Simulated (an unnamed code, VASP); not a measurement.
**Ag in VASP and in the unnamed code**

File INCAR:

```
PREC     = Accurate       # precision mode
ENCUT    = 520            # plane-wave cutoff, eV
EDIFF    = 1E-6           # SCF threshold, eV
ISMEAR   = 1              # smearing method
SIGMA    = 0.03           # smearing width, eV
LREAL    = False          # projectors in reciprocal space
LASPH    = True           # aspherical terms in the spheres
NELM     = 60             # most SCF steps
ALGO     = Normal         # electronic algorithm
ISIF     = 2              # what is computed and relaxed
LWAVE    = False          # write WAVECAR
LCHARG   = True           # write CHGCAR
LELF     = True           # ELF
LVHAR    = True         
NBANDS   = 12             # bands
```

KPOINTS

```
regular mesh
0
Gamma
  13 13 13
```

POSCAR

```
Ag
1.0
    0.0000000000      1.9996579419      1.9996579419
    1.9996579419      0.0000000000      1.9996579419
    1.9996579419      1.9996579419      0.0000000000
Ag
1
Direct
    0.0000000000      0.0000000000      0.0000000000
```

Input for the unnamed code:

```yaml
crystal:
  lattice:
    - [0.0, 1.9996579419, 1.9996579419]
    - [1.9996579419, 0.0, 1.9996579419]
    - [1.9996579419, 1.9996579419, 0.0]
  atoms:
    - { symbol: Ag, position: [0.0, 0.0, 0.0] }
hamiltonian:
  xc: lda
  pseudopotentials:
    kind: paw
    paw:
      Ag: "pseudopotentials/Ag.paw"
basis:
  ecutwfc: 420
  fft_grid_basis: typed
kpoints:
  mp_grid: { grid: [13, 13, 13], shift: [0, 0, 0] }
magnetization:
  spin_polarized: false
scf:
  occupations: { method: cold, width: 0.03 }
  lower_state_search: "off"
output:
  stress: true
```

Alike in both runs: task single point; functional LDA; k mesh 13 × 13 × 13; no spin polarisation.

|  | VASP | unnamed code |
| --- | --- | --- |
| version | VASP 6.6.1 | unnamed code |
| potentials or method | VASP PAW LDA potentials, release 64 (Ag), cutoff 520 eV | plane waves (420 eV) with PAW, scalar-relativistic |
| occupations | methfessel-paxton of order 1, width 0.03 eV | cold, width 0.03 eV |
| valence electrons in the cell | 11 | 19 |

|  | VASP | unnamed code | unnamed code less VASP |
| --- | --- | --- | --- |
| pressure (GPa) | 0.0 | -0.1 | -0.14 |

LDA's correlation is that of Perdew and Zunger in VASP and of Perdew and Wang (1992) in the unnamed code. VASP's potentials hold 11 valence electrons a cell and the unnamed code's 19, so a difference there can come from the potentials and not from the codes.

Cost of the runs:

- unnamed code: 0.59 s of wall time on 2 threads of an Intel Xeon 6975P-C (Granite Rapids), started by `dft run input.yaml --threads 2 --pin off --max-ram 5120MiB --backend cpu --events-out ev --progress --plain --runs-dir out`.

Each time is that of a single run on a host shared with other jobs, which can slow it. A run may also have computed things that aren't shown. The unnamed code was a development build. These times show the scale of the cost.
